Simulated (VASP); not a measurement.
# Ga2PtCl4 (F-43m) in VASP: single point with PBE

Aim: the single point of Ga2PtCl4 with PBE.

Everything below comes from runs of VASP 6.6.1. Logs are shortened: lines on timing, memory, paths and dates and some standing lists are left out, and cuts for length are marked.

### 1 The cell of the first run

It takes space group F-43m (No. 216, cubic). The conventional cell has a = 9.566 Å, b = 9.566 Å, c = 9.566 Å, α = 90.00°, β = 90.00°, γ = 90.00°. Within 2.9 Å of Ga (site symmetry -43m) lie 4 Cl at 2.17 Å. Within 5.2 Å of Ga (site symmetry -43m) lie 12 Cl at 3.95 Å and 4 Pt at 4.14 Å and 6 Ga at 4.78 Å. Within 5.2 Å of Pt (site symmetry -43m) lie 12 Cl at 3.98 Å and 8 Ga at 4.14 Å. Cl (site symmetry 3m) has 1 Ga at 2.17 Å within 2.9 Å.

The cell was generated, and may not be a known phase.

### 2 Single point, PBE

File INCAR:

```
  ALGO = Normal
  EDIFF = 1E-6
  ENCUT = 500
  GGA = PE
  GGA_COMPAT = F
  ISIF = 2
  ISMEAR = 0
  LASPH = T
  LCHARG = F
  LREAL = F
  LWAVE = F
  NBANDS = 41
  NELM = 120
  PREC = Accurate
  SIGMA = 0.15
```

File KPOINTS:

```
k-points
0
Gamma
  3 3 3
```

File POSCAR:

```
Ga2PtCl4
1.0
    0.0000000000      4.7827566933      4.7827566933
    4.7827566933      0.0000000000      4.7827566933
    4.7827566933      4.7827566933      0.0000000000
Ga Pt Cl
2 1 4
Direct
    0.7500000000      0.7500000000      0.7500000000
    0.2500000000      0.2500000000      0.2500000000
    0.0000000000      0.0000000000      0.0000000000
    0.6190015771      0.6190015771      0.6190015771
    0.6190015771      0.6190015771      0.1429952686
    0.6190015771      0.1429952686      0.6190015771
    0.1429952686      0.6190015771      0.6190015771
```

Potentials or basis: VASP PAW PBE potentials, release 64 (Ga_d, Pt, Cl).

Started as:

```sh
> cat potpaw_PBE.64/Ga_d/POTCAR potpaw_PBE.64/Pt/POTCAR potpaw_PBE.64/Cl/POTCAR > POTCAR
> mpirun -np 1 vasp_std > vasp.out
```

OUTCAR:

```text
EDIFF = 1E-6
   ENCUT = 500
   GGA = PE
   ISIF = 2
   ISMEAR = 0
   LASPH = T
   LREAL = F
   NELM = 120
   PREC = Accurate

 ion  position               nearest neighbor table
   1  0.750  0.750  0.750-   5 2.17   6 2.17   7 2.17   4 2.17
   2  0.250  0.250  0.250-
   3  0.000  0.000  0.000-
   4  0.619  0.619  0.619-   1 2.17
   5  0.619  0.619  0.143-   1 2.17
   6  0.619  0.143  0.619-   1 2.17
   7  0.143  0.619  0.619-   1 2.17

  LATTYP: Found a face centered cubic cell.
 ALAT       =     9.5655133866

  Lattice vectors:

 A1 = (   0.0000000000,   4.7827566933,   4.7827566933)
 A2 = (   4.7827566933,   0.0000000000,   4.7827566933)
 A3 = (   4.7827566933,   4.7827566933,   0.0000000000)

Analysis of symmetry for initial positions (statically):
=====================================================================
 Subroutine PRICEL returns:
 Original cell was already a primitive cell.

 Routine SETGRP: Setting up the symmetry group for a
 face centered cubic supercell.

 Subroutine GETGRP returns: Found 24 space group operations
 (whereof 24 operations were pure point group operations)
 out of a pool of 48 trial point group operations.

The static configuration has the point symmetry T_d .

Analysis of symmetry for dynamics (positions and initial velocities):
=====================================================================
 Subroutine PRICEL returns:
 Original cell was already a primitive cell.

 Routine SETGRP: Setting up the symmetry group for a
 face centered cubic supercell.

 Subroutine GETGRP returns: Found 24 space group operations
 (whereof 24 operations were pure point group operations)
 out of a pool of 48 trial point group operations.

The dynamic configuration has the point symmetry T_d .

 Subroutine INISYM returns: Found 24 space group operations
 (whereof 24 operations are pure point group operations),
 and found     1 'primitive' translations

----------------------------------------------------------------------------------------

                                     Primitive cell

  volume of cell :     218.8088

  direct lattice vectors                    reciprocal lattice vectors
     0.000000000  4.782756693  4.782756693    -0.104542219  0.104542219  0.104542219
     4.782756693  0.000000000  4.782756693     0.104542219 -0.104542219  0.104542219
     4.782756693  4.782756693  0.000000000     0.104542219  0.104542219 -0.104542219

  length of vectors
     6.763839381  6.763839381  6.763839381     0.181072436  0.181072436  0.181072436

  position of ions in fractional coordinates (direct lattice)
     0.750000000  0.750000000  0.750000000
     0.250000000  0.250000000  0.250000000
     0.000000000  0.000000000  0.000000000
     0.619001577  0.619001577  0.619001577
     0.619001577  0.619001577  0.142995269
     0.619001577  0.142995269  0.619001577
     0.142995269  0.619001577  0.619001577

  ion indices of the primitive-cell ions
   primitive index   ion index
                 1           1
                 2           2
                 3           3
                 4           4
                 5           5
                 6           6
                 7           7

----------------------------------------------------------------------------------------

 KPOINTS: k-points

Automatic generation of k-mesh.
 Grid dimensions read from file:
 generate k-points for:    3    3    3

 Generating k-lattice:

  Cartesian coordinates                     Fractional coordinates (reciprocal lattice)
    -0.034847406  0.034847406  0.034847406     0.333333333  0.000000000  0.000000000
     0.034847406 -0.034847406  0.034847406     0.000000000  0.333333333  0.000000000
     0.034847406  0.034847406 -0.034847406     0.000000000  0.000000000  0.333333333

  Length of vectors
     0.060357479  0.060357479  0.060357479

  Shift w.r.t. Gamma in fractional coordinates (k-lattice)
     0.000000000  0.000000000  0.000000000

 Subroutine IBZKPT returns following result:
 ===========================================

 Found      4 irreducible k-points:

 Following reciprocal coordinates:
            Coordinates               Weight
  0.000000  0.000000  0.000000      1.000000
  0.333333  0.000000  0.000000      8.000000
  0.333333  0.333333  0.000000      6.000000
 -0.333333  0.333333  0.000000     12.000000
   k-points           NKPTS =      4   k-points in BZ     NKDIM =      4   number of bands    NBANDS=     41
   number of dos      NEDOS =    301   number of ions     NIONS =      7
   total plane-waves  NPLWV = 125000
   dimension x,y,z NGX =    50 NGY =   50 NGZ =   50
   dimension x,y,z NGXF=   100 NGYF=  100 NGZF=  100
   ions per type =               2   1   4
   NGX,Y,Z   is equivalent  to a cutoff of  12.29, 12.29, 12.29 a.u.
   NGXF,Y,Z  is equivalent  to a cutoff of  24.58, 24.58, 24.58 a.u.
 SYSTEM =  unknown system
   PREC   = accura    normal or accurate (medium, high low for compatibility)
   ISTART =      0    job   : 0-new  1-cont  2-samecut
   ICHARG =      2    charge: 1-file 2-atom 10-const
   ISPIN  =      1    spin polarized calculation?
   LNONCOLLINEAR =      F non collinear calculations
   LSORBIT =      F    spin-orbit coupling
   LASPH  =      T    aspherical Exc in radial PAW
   ENCUT  =  500.0 eV  36.75 Ry    6.06 a.u.  12.33 12.33 12.33*2*pi/ulx,y,z
   NELM   =    120;   NELMIN=  2; NELMDL= -5     # of ELM steps
   EDIFF  = 0.1E-05   stopping-criterion for ELM
   LREAL  =      F    real-space projection
   EDIFFG = 0.1E-04   stopping-criterion for IOM
   NSW    =      0    number of steps for IOM
   IBRION =     -1    ionic relax: 0-MD 1-quasi-New 2-CG
   NFREE  =      0    steps in history (QN), initial steepest desc. (CG)
   ISIF   =      2    stress and relaxation
   ISYM   =      2    0-nonsym 1-usesym 2-fastsym
   POTIM  = 0.5000    time-step for ionic-motion
   TEBEG  =    0.0;   TEEND  =   0.0 temperature during run
   PSTRESS=    0.0 pullay stress
   NELECT =      64.0000    total number of electrons
   NUPDOWN=      -1.0000    fix difference up-down
   EMIN   =  10.00;   EMAX   =-10.00  energy-range for DOS
   EFERMI =   0.00;   METHOD = LEGACY
   ISMEAR =     0;   SIGMA  =   0.15  broadening in eV -4-tet -1-fermi 0-gaus
   EFERMI_NEDOS =   21; number of points for ismear=-14 and -15
   IALGO  =     38    algorithm
   IMIX   =      4    mixing-type and parameters
     AMIX     =   0.40;   BMIX     =  1.00
     AMIX_MAG =   1.60;   BMIX_MAG =  1.00
  volume/ion in A,a.u.               =      31.26       210.94
  Fermi-wavevector in a.u.,A,eV,Ry     =   1.086709  2.053582 16.067611  1.180936
  Thomas-Fermi vector in A             =   2.222852
   LORBIT       =      0    0 simple, 1 ext, 2 COOP (PROOUT), +10 PAW based schemes
   GGA     = PE    functional components
   LHFCALC =     F    Hartree Fock is set to
   AEXX    =    0.0000 exact exchange contribution
   IVDW    =     0    specifies the selected vdW correction
   LEPSILON=     F    determine dielectric tensor
   LRPA    =     F    only Hartree local field effects (RPA)
 non-spin polarized calculation
 Gauss-broadening in eV      SIGMA  =   0.15
  energy-cutoff  :      500.00
  volume of cell :      218.81
 maximum number of plane-waves:      5601
 NGX is ok and might be reduce to    50

 number of electron      63.9999972 magnetization

 Free energy of the ion-electron system (eV)
  ---------------------------------------------------
  ext. energy  EPLUGINS =         0.00000000
  ---------------------------------------------------
  free energy    TOTEN  =       -19.27286970 eV

  energy without entropy =      -19.14668758  energy(sigma->0) =      -19.20977864

 E-fermi :   0.7910     XC(G=0):  -7.9113

 val. band max:        0.6722135807   @ k =   0.0000   0.0000   0.0000
 cond. band min:       0.8156258208   @ k =   0.3333   0.0000   0.0000
 fundamental gap:      0.1434122401
 Fermi energy:         0.7909587175

 k-point     1 :       0.0000    0.0000    0.0000
  band No.  band energies     occupation
      1     -14.6795      2.00000
      2     -14.6166      2.00000
      3     -14.6166      2.00000
      4     -14.6166      2.00000
      5     -14.6157      2.00000
      6     -14.6157      2.00000
[... 33 lines left out ...]
     40       6.3616      0.00000
     41       7.0284      0.00000

 k-point     2 :       0.3333    0.0000    0.0000
  band No.  band energies     occupation
      1     -14.6699      2.00000
      2     -14.6167      2.00000
      3     -14.6167      2.00000
      4     -14.6158      2.00000
      5     -14.6158      2.00000
      6     -14.6137      2.00000
[... 33 lines left out ...]
     40       6.3396      0.00000
     41       7.5959      0.00000

 k-point     3 :       0.3333    0.3333    0.0000
  band No.  band energies     occupation
      1     -14.6679      2.00000
      2     -14.6174      2.00000
      3     -14.6161      2.00000
      4     -14.6161      2.00000
      5     -14.6157      2.00000
      6     -14.6128      2.00000
[... 33 lines left out ...]
     40       6.2618      0.00000
     41       7.0070      0.00000

 k-point     4 :      -0.3333    0.3333    0.0000
  band No.  band energies     occupation
      1     -14.6659      2.00000
      2     -14.6172      2.00000
      3     -14.6164      2.00000
      4     -14.6159      2.00000
      5     -14.6159      2.00000
      6     -14.6122      2.00000
[... 33 lines left out ...]
     40       6.7389      0.00000
     41       7.6054      0.00000

------------------------ aborting loop because EDIFF is reached ----------------------------------------

  FORCE on cell =-STRESS in cart. coord.  units (eV):
  Direction    XX          YY          ZZ          XY          YZ          ZX
  --------------------------------------------------------------------------------------
  -------------------------------------------------------------------------------------
  Total        0.7224845      0.7224845      0.7224845      0.0000000     -0.0000000     -0.0000000
  in kB        5.2902265      5.2902265      5.2902265      0.0000000     -0.0000000     -0.0000000
  external PRESSURE =       5.2902265 kB  Pullay stress =       0.0000000 kB

 VOLUME and BASIS-vectors are now :
 -----------------------------------------------------------------------------
  energy-cutoff  :      500.00
  volume of cell :      218.81
      direct lattice vectors                 reciprocal lattice vectors
     0.000000000  4.782756693  4.782756693    -0.104542219  0.104542219  0.104542219
     4.782756693  0.000000000  4.782756693     0.104542219 -0.104542219  0.104542219
     4.782756693  4.782756693  0.000000000     0.104542219  0.104542219 -0.104542219

 POSITION                                       TOTAL-FORCE (eV/Angst)
 -----------------------------------------------------------------------------------
      7.17414      7.17414      7.17414        -0.000000      0.000000     -0.000000
      2.39138      2.39138      2.39138        -0.000000      0.000000     -0.000000
      0.00000      0.00000      0.00000        -0.000000      0.000000     -0.000000
      5.92107      5.92107      5.92107         0.045472      0.045472      0.045472
      3.64445      3.64445      5.92107        -0.045472     -0.045472      0.045472
      3.64445      5.92107      3.64445        -0.045472      0.045472     -0.045472
      5.92107      3.64445      3.64445         0.045472     -0.045472     -0.045472
 -----------------------------------------------------------------------------------
    total drift:                                0.000003      0.000003      0.000003

  FREE ENERGIE OF THE ION-ELECTRON SYSTEM (eV)
  ---------------------------------------------------
  free  energy   TOTEN  =       -19.2728697037 eV

  energy  without entropy=      -19.1466875784  energy(sigma->0) =      -19.20977864
```

Run time: 75 s. Hardware: 1 thread of Intel Xeon 8481C, shared host; peak memory 0.35 GiB.

Results:

| Item | Value |
| --- | --- |
| Free energy | -19.2729 eV |
| Pressure | 0.5 GPa |
| Largest force | 0.079 eV/Å |
| Band gap on the k mesh | 0.14 eV (least direct gap 0.17 eV) |

Forces in eV/Å, atoms in the order of the input:
```
Ga   0.000  0.000  0.000
Ga   0.000  0.000  0.000
Pt   0.000  0.000  0.000
Cl   0.045  0.045  0.045
Cl  -0.045 -0.045  0.045
Cl  -0.045  0.045 -0.045
Cl   0.045 -0.045 -0.045
```

Caveat: spin-orbit coupling is left out, which moves the levels of the heavy elements; an odd mesh through Γ misses points on the zone boundary, where band edges can lie.
